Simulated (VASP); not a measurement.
# Zr2O (Fd-3m) in VASP: notebook

The runs below take Zr2O through single point, relaxation of cell and atoms, with PBE.

Program: VASP 6.6.1. These are calculated values, not measurements. Logs are shortened: lines on timing, memory, paths and dates and some standing lists are left out, and cuts for length are marked.

### 1 The cell of the first run

It takes space group Fd-3m (No. 227, cubic). The conventional cell has a = 7.764 Å, b = 7.764 Å, c = 7.764 Å, α = 90.00°, β = 90.00°, γ = 90.00°. Within 3.6 Å of Zr (site symmetry -3m) lie 6 Zr at 2.74 Å and 6 O at 3.22 Å. O (site symmetry -43m) has 12 Zr at 3.22 Å and 4 O at 3.36 Å within 4.2 Å.

### 2 Single point, PBE

Input file INCAR:

```
PREC = Accurate
ENCUT = 520
EDIFF = 1E-7
ISMEAR = 0
SIGMA = 0.1
LREAL = False
LASPH = True
NELM = 100
ALGO = Normal
ISIF = 2
LWAVE = False
LCHARG = True
GGA = PE
LELF = True
LVHAR = True
NBANDS = 39
```

Input file KPOINTS:

```
Automatic mesh
0
Gamma
  8 8 8
```

Input file POSCAR:

```
Zr2O
1.0
    0.0000000000      3.8817748727      3.8817748727
    3.8817748727      0.0000000000      3.8817748727
    3.8817748727      3.8817748727      0.0000000000
Zr O
4 2
Direct
    0.1250000000      0.1250000000      0.1250000000
    0.6250000000      0.1250000000      0.1250000000
    0.1250000000      0.1250000000      0.6250000000
    0.1250000000      0.6250000000      0.1250000000
    0.5000000000      0.5000000000      0.5000000000
    0.7500000000      0.7500000000      0.7500000000
```

Potentials or basis: VASP PAW PBE potentials, release 64 (Zr_sv, O).

Launch:

```bash
$ cat potpaw_PBE.64/Zr_sv/POTCAR potpaw_PBE.64/O/POTCAR > POTCAR
$ mpirun -np 1 vasp_std > vasp.out
```

OUTCAR:

```text
PREC = Accurate
   ENCUT = 520
   EDIFF = 1E-7
   ISMEAR = 0
   LREAL = False
   LASPH = True
   NELM = 100
   ISIF = 2
   GGA = PE

 ion  position               nearest neighbor table
   1  0.125  0.125  0.125-   2 2.74   3 2.74   4 2.74   3 2.74   4 2.74   2 2.74
   2  0.625  0.125  0.125-   1 2.74   3 2.74   4 2.74   1 2.74   3 2.74   4 2.74
   3  0.125  0.125  0.625-   1 2.74   1 2.74   2 2.74   4 2.74   4 2.74   2 2.74
   4  0.125  0.625  0.125-   1 2.74   3 2.74   1 2.74   2 2.74   3 2.74   2 2.74
   5  0.500  0.500  0.500-
   6  0.750  0.750  0.750-

  LATTYP: Found a face centered cubic cell.
 ALAT       =     7.7635497454

  Lattice vectors:

 A1 = (   0.0000000000,   3.8817748727,   3.8817748727)
 A2 = (   3.8817748727,   0.0000000000,   3.8817748727)
 A3 = (   3.8817748727,   3.8817748727,   0.0000000000)

Analysis of symmetry for initial positions (statically):
=====================================================================
 Subroutine PRICEL returns:
 Original cell was already a primitive cell.

 Routine SETGRP: Setting up the symmetry group for a
 face centered cubic supercell.

 Subroutine GETGRP returns: Found 48 space group operations
 (whereof 24 operations were pure point group operations)
 out of a pool of 48 trial point group operations.

The static configuration has the point symmetry T_d .
 The point group associated with its full space group is O_h .

Analysis of symmetry for dynamics (positions and initial velocities):
=====================================================================
 Subroutine PRICEL returns:
 Original cell was already a primitive cell.

 Routine SETGRP: Setting up the symmetry group for a
 face centered cubic supercell.

 Subroutine GETGRP returns: Found 48 space group operations
 (whereof 24 operations were pure point group operations)
 out of a pool of 48 trial point group operations.

The dynamic configuration has the point symmetry T_d .
 The point group associated with its full space group is O_h .

 Subroutine INISYM returns: Found 48 space group operations
 (whereof 24 operations are pure point group operations),
 and found     1 'primitive' translations

----------------------------------------------------------------------------------------

                                     Primitive cell

  volume of cell :     116.9825

  direct lattice vectors                    reciprocal lattice vectors
     0.000000000  3.881774873  3.881774873    -0.128807058  0.128807058  0.128807058
     3.881774873  0.000000000  3.881774873     0.128807058 -0.128807058  0.128807058
     3.881774873  3.881774873  0.000000000     0.128807058  0.128807058 -0.128807058

  length of vectors
     5.489658671  5.489658671  5.489658671     0.223100368  0.223100368  0.223100368

  position of ions in fractional coordinates (direct lattice)
     0.125000000  0.125000000  0.125000000
     0.625000000  0.125000000  0.125000000
     0.125000000  0.125000000  0.625000000
     0.125000000  0.625000000  0.125000000
     0.500000000  0.500000000  0.500000000
     0.750000000  0.750000000  0.750000000

  ion indices of the primitive-cell ions
   primitive index   ion index
                 1           1
                 2           2
                 3           3
                 4           4
                 5           5
                 6           6

----------------------------------------------------------------------------------------

 KPOINTS: Automatic mesh

Automatic generation of k-mesh.
 Grid dimensions read from file:
 generate k-points for:    8    8    8

 Generating k-lattice:

  Cartesian coordinates                     Fractional coordinates (reciprocal lattice)
    -0.016100882  0.016100882  0.016100882     0.125000000  0.000000000  0.000000000
     0.016100882 -0.016100882  0.016100882     0.000000000  0.125000000  0.000000000
     0.016100882  0.016100882 -0.016100882     0.000000000  0.000000000  0.125000000

  Length of vectors
     0.027887546  0.027887546  0.027887546

  Shift w.r.t. Gamma in fractional coordinates (k-lattice)
     0.000000000  0.000000000  0.000000000

 Subroutine IBZKPT returns following result:
 ===========================================

 Found     29 irreducible k-points:

 Following reciprocal coordinates:
            Coordinates               Weight
  0.000000  0.000000  0.000000      1.000000
  0.125000  0.000000  0.000000      8.000000
  0.250000  0.000000  0.000000      8.000000
  0.375000  0.000000  0.000000      8.000000
  0.500000  0.000000  0.000000      4.000000
  0.125000  0.125000  0.000000      6.000000
[... 16 lines left out ...]
  0.500000  0.250000  0.125000     48.000000
 -0.375000  0.250000  0.125000     24.000000
 [... further k-points ...]
   k-points           NKPTS =     29   k-points in BZ     NKDIM =     29   number of bands    NBANDS=     39
   number of dos      NEDOS =    301   number of ions     NIONS =      6
   total plane-waves  NPLWV =  74088
   dimension x,y,z NGX =    42 NGY =   42 NGZ =   42
   dimension x,y,z NGXF=    84 NGYF=   84 NGZF=   84
   ions per type =               4   2
   NGX,Y,Z   is equivalent  to a cutoff of  12.72, 12.72, 12.72 a.u.
   NGXF,Y,Z  is equivalent  to a cutoff of  25.44, 25.44, 25.44 a.u.
 SYSTEM =  unknown system
   PREC   = accura    normal or accurate (medium, high low for compatibility)
   ISTART =      0    job   : 0-new  1-cont  2-samecut
   ICHARG =      2    charge: 1-file 2-atom 10-const
   ISPIN  =      1    spin polarized calculation?
   LNONCOLLINEAR =      F non collinear calculations
   LSORBIT =      F    spin-orbit coupling
   LASPH  =      T    aspherical Exc in radial PAW
   ENCUT  =  520.0 eV  38.22 Ry    6.18 a.u.  10.21 10.21 10.21*2*pi/ulx,y,z
   NELM   =    100;   NELMIN=  2; NELMDL= -5     # of ELM steps
   EDIFF  = 0.1E-06   stopping-criterion for ELM
   LREAL  =      F    real-space projection
   EDIFFG = 0.1E-05   stopping-criterion for IOM
   NSW    =      0    number of steps for IOM
   IBRION =     -1    ionic relax: 0-MD 1-quasi-New 2-CG
   NFREE  =      0    steps in history (QN), initial steepest desc. (CG)
   ISIF   =      2    stress and relaxation
   ISYM   =      2    0-nonsym 1-usesym 2-fastsym
   POTIM  = 0.5000    time-step for ionic-motion
   TEBEG  =    0.0;   TEEND  =   0.0 temperature during run
   PSTRESS=    0.0 pullay stress
   NELECT =      60.0000    total number of electrons
   NUPDOWN=      -1.0000    fix difference up-down
   EMIN   =  10.00;   EMAX   =-10.00  energy-range for DOS
   EFERMI =   0.00;   METHOD = LEGACY
   ISMEAR =     0;   SIGMA  =   0.10  broadening in eV -4-tet -1-fermi 0-gaus
   EFERMI_NEDOS =   21; number of points for ismear=-14 and -15
   IALGO  =     38    algorithm
   IMIX   =      4    mixing-type and parameters
     AMIX     =   0.40;   BMIX     =  1.00
     AMIX_MAG =   1.60;   BMIX_MAG =  1.00
  volume/ion in A,a.u.               =      19.50       131.57
  Fermi-wavevector in a.u.,A,eV,Ry     =   1.310443  2.476379 23.364763  1.717262
  Thomas-Fermi vector in A             =   2.440973
   LORBIT       =      0    0 simple, 1 ext, 2 COOP (PROOUT), +10 PAW based schemes
   GGA     = PE    functional components
   LHFCALC =     F    Hartree Fock is set to
   AEXX    =    0.0000 exact exchange contribution
   IVDW    =     0    specifies the selected vdW correction
   LEPSILON=     F    determine dielectric tensor
   LRPA    =     F    only Hartree local field effects (RPA)
 non-spin polarized calculation
 Gauss-broadening in eV      SIGMA  =   0.10
  energy-cutoff  :      520.00
  volume of cell :      116.98
 maximum number of plane-waves:      3180
 NGX is ok and might be reduce to    42
   NGX = 21   NGY = 21   NGZ = 21

 number of electron      59.9999998 magnetization

 Free energy of the ion-electron system (eV)
  ---------------------------------------------------
  ext. energy  EPLUGINS =         0.00000000
  ---------------------------------------------------
  free energy    TOTEN  =       -39.12247568 eV

  energy without entropy =      -39.07247884  energy(sigma->0) =      -39.09747726

 E-fermi :   7.0483     XC(G=0): -10.4995

 val. band max:        7.0409220544   @ k =   0.5000   0.2500   0.1250
 cond. band min:       7.0541800577   @ k =  -0.2500   0.3750   0.1250
 fundamental gap:      0.0132580033
 Fermi energy:         7.0483321056

 k-point     1 :       0.0000    0.0000    0.0000
  band No.  band energies     occupation
      1     -41.8834      2.00000
      2     -41.3622      2.00000
      3     -41.3622      2.00000
      4     -41.3622      2.00000
      5     -21.5249      2.00000
      6     -20.4336      2.00000
[... 31 lines left out ...]
     38      11.3733      0.00000
     39      11.3739      0.00000

 k-point     2 :       0.1250    0.0000    0.0000
  band No.  band energies     occupation
      1     -41.8695      2.00000
      2     -41.3779      2.00000
      3     -41.3623      2.00000
      4     -41.3623      2.00000
      5     -21.4615      2.00000
      6     -20.4156      2.00000
[... 31 lines left out ...]
     38      11.0788      0.00000
     39      11.2429      0.00000

 k-point     3 :       0.2500    0.0000    0.0000
  band No.  band energies     occupation
      1     -41.8315      2.00000
      2     -41.4200      2.00000
      3     -41.3625      2.00000
      4     -41.3625      2.00000
      5     -21.2995      2.00000
      6     -20.3447      2.00000
[... 31 lines left out ...]
     38      10.7492      0.00000
     39      10.7493      0.00000

 k-point     4 :       0.3750    0.0000    0.0000
  band No.  band energies     occupation
      1     -41.7836      2.00000
      2     -41.4721      2.00000
      3     -41.3627      2.00000
      4     -41.3627      2.00000
      5     -21.1293      2.00000
      6     -20.2849      2.00000
[... 31 lines left out ...]
     38       9.8357      0.00000
     39       9.8434      0.00000
[... 754 lines left out ...]
     38       9.9821      0.00000
     39      10.3873      0.00000

 k-point    23 :       0.5000    0.2500    0.1250
  band No.  band energies     occupation
      1     -41.7488      2.00000
      2     -41.5087      2.00000
      3     -41.3632      2.00000
      4     -41.3629      2.00000
      5     -20.9643      2.00000
      6     -20.3274      2.00000
[... 31 lines left out ...]
     38       9.2932      0.00000
     39       9.8448      0.00000

 k-point    24 :      -0.3750    0.2500    0.1250
  band No.  band energies     occupation
      1     -41.7211      2.00000
      2     -41.5377      2.00000
      3     -41.3633      2.00000
      4     -41.3630      2.00000
      5     -20.8827      2.00000
      6     -20.2736      2.00000
[... 31 lines left out ...]
     38       9.1020      0.00000
     39       9.4263      0.00000

 [... further k-points ...]

------------------------ aborting loop because EDIFF is reached ----------------------------------------

  FORCE on cell =-STRESS in cart. coord.  units (eV):
  Direction    XX          YY          ZZ          XY          YZ          ZX
  --------------------------------------------------------------------------------------
  -------------------------------------------------------------------------------------
  Total        0.0603379      0.0603379      0.0603379      0.0000000      0.0000000      0.0000000
  in kB        0.8263798      0.8263798      0.8263798      0.0000000      0.0000000      0.0000000
  external PRESSURE =       0.8263798 kB  Pullay stress =       0.0000000 kB

 VOLUME and BASIS-vectors are now :
 -----------------------------------------------------------------------------
  energy-cutoff  :      520.00
  volume of cell :      116.98
      direct lattice vectors                 reciprocal lattice vectors
     0.000000000  3.881774873  3.881774873    -0.128807058  0.128807058  0.128807058
     3.881774873  0.000000000  3.881774873     0.128807058 -0.128807058  0.128807058
     3.881774873  3.881774873  0.000000000     0.128807058  0.128807058 -0.128807058

 POSITION                                       TOTAL-FORCE (eV/Angst)
 -----------------------------------------------------------------------------------
      0.97044      0.97044      0.97044         0.000000     -0.000000     -0.000000
      0.97044      2.91133      2.91133         0.000000     -0.000000     -0.000000
      2.91133      2.91133      0.97044         0.000000     -0.000000     -0.000000
      2.91133      0.97044      2.91133         0.000000     -0.000000     -0.000000
      3.88177      3.88177      3.88177        -0.000000      0.000000     -0.000000
      5.82266      5.82266      5.82266        -0.000000      0.000000      0.000000
 -----------------------------------------------------------------------------------
    total drift:                                0.000000     -0.000000      0.000000

  FREE ENERGIE OF THE ION-ELECTRON SYSTEM (eV)
  ---------------------------------------------------
  free  energy   TOTEN  =       -39.1224756784 eV

  energy  without entropy=      -39.0724788372  energy(sigma->0) =      -39.09747726
```

Run time: 2.4 min. Hardware: 1 thread of AMD EPYC 7R13 (Zen 3), shared host; peak memory 0.28 GiB.

What came out:

* Free energy: -39.1225 eV
* Pressure: 0.1 GPa
* Band gap on the k mesh: zero (bands 30 and 31 overlap by 1.67 eV)

Levels at points of the mesh, in eV from the Fermi level:
| k point | band 28 | band 29 | band 30 | band 31 | band 32 | band 33 |
| --- | --- | --- | --- | --- | --- | --- |
| (0.00, 0.00, 0.00) | -2.27 | -1.93 | -1.08 | -1.08 | 0.86 | 0.86 |
| (0.50, 0.00, 0.00) | -1.40 | 0.10 | 0.60 | 0.60 | 0.85 | 1.06 |
| (0.50, 0.50, 0.00) | -0.29 | -0.02 | -0.02 | 0.39 | 0.39 | 1.51 |

### 3 Relaxation of cell and atoms, PBE

This run uses another cell than the first one, of 19.32 Å³/atom.

Input file INCAR:

```
SYSTEM = Zr2O
  ALGO = Normal
  EDIFF = 1E-6
  EDIFFG = -0.01
  ENCUT = 600
  GGA = PE
  IBRION = 2
  ISIF = 3
  ISMEAR = 0
  LASPH = .TRUE.
  LCHARG = .FALSE.
  LREAL = .FALSE.
  LWAVE = .FALSE.
  NELM = 100
  NSW = 100
  PREC = Accurate
  SIGMA = 0.1
```

Input file KPOINTS:

```
k-points
0
G
  8 8 8
  0 0 0
```

Changes to POSCAR since step 2:

```diff
@@ -2,5 +2,5 @@
 1.0
-    0.0000000000      3.8817748727      3.8817748727
-    3.8817748727      0.0000000000      3.8817748727
-    3.8817748727      3.8817748727      0.0000000000
+    0.0000000000      3.8698944242      3.8698944242
+    3.8698944242      0.0000000000      3.8698944242
+    3.8698944242      3.8698944242      0.0000000000
 Zr O
```

Potentials or basis: VASP PAW PBE potentials, release 64 (Zr_sv, O).

Launch:

```bash
$ cat potpaw_PBE.64/Zr_sv/POTCAR potpaw_PBE.64/O/POTCAR > POTCAR
$ mpirun -np 1 vasp_std > vasp.out
```

It took 4.8 min on 1 thread of AMD EPYC 7R13 (Zen 3), shared host; peak memory 0.36 GiB.

Results (log left out):

```yaml
Free_energy: -39.1238 eV
Relaxed_volume: 19.54 Å³/atom
Relaxed_cell: a = 5.494 Å, b = 5.494 Å, c = 5.494 Å, α = 60.00°, β = 60.00°, γ = 60.00°
Space_group_after_relaxing_to_0.1_Å: Fd-3m (No. 227)
Energy_gained_by_relaxing: 0.4 meV/atom
Ionic_steps: 2
Pressure_after_relaxing: -0.1 GPa
Band_gap_on_the_k_mesh: zero (bands 30 and 31 overlap by 1.67 eV)
```

Step by step:
```
step  energy change (eV)  largest force (eV/Å)  pressure (GPa)  volume (Å³)
   1              0.0000                0.0000            0.66       115.91
   2             -0.0024                0.0000           -0.08       117.24
```

Final structure:
```cif
data_structure
_symmetry_space_group_name_H-M 'P 1'
_symmetry_Int_Tables_number 1
_cell_length_a 5.4937
_cell_length_b 5.4937
_cell_length_c 5.4937
_cell_angle_alpha 60.000
_cell_angle_beta 60.000
_cell_angle_gamma 60.000
_cell_volume 117.24
loop_
_atom_site_label
_atom_site_type_symbol
_atom_site_fract_x
_atom_site_fract_y
_atom_site_fract_z
_atom_site_occupancy
Zr1 Zr 0.12500 0.12500 0.12500 1
Zr2 Zr 0.62500 0.12500 0.12500 1
Zr3 Zr 0.12500 0.12500 0.62500 1
Zr4 Zr 0.12500 0.62500 0.12500 1
O1 O 0.50000 0.50000 0.50000 1
O2 O 0.75000 0.75000 0.75000 1
```

Levels at points of the mesh, in eV from the Fermi level:
| k point | band 26 | band 27 | band 28 | band 29 | band 30 | band 31 | band 32 | band 33 | band 34 | band 35 |
| --- | --- | --- | --- | --- | --- | --- | --- | --- | --- | --- |
| (0.00, 0.00, 0.00) | -2.26 | -2.26 | -2.26 | -1.93 | -1.07 | -1.07 | 0.86 | 0.86 | 0.86 | 4.04 |
| (0.50, 0.00, 0.00) | -1.49 | -1.49 | -1.40 | 0.10 | 0.60 | 0.60 | 0.84 | 1.05 | 1.12 | 1.12 |
| (0.50, 0.50, 0.00) | -1.92 | -0.29 | -0.29 | -0.02 | -0.02 | 0.39 | 0.39 | 1.51 | 1.52 | 1.53 |
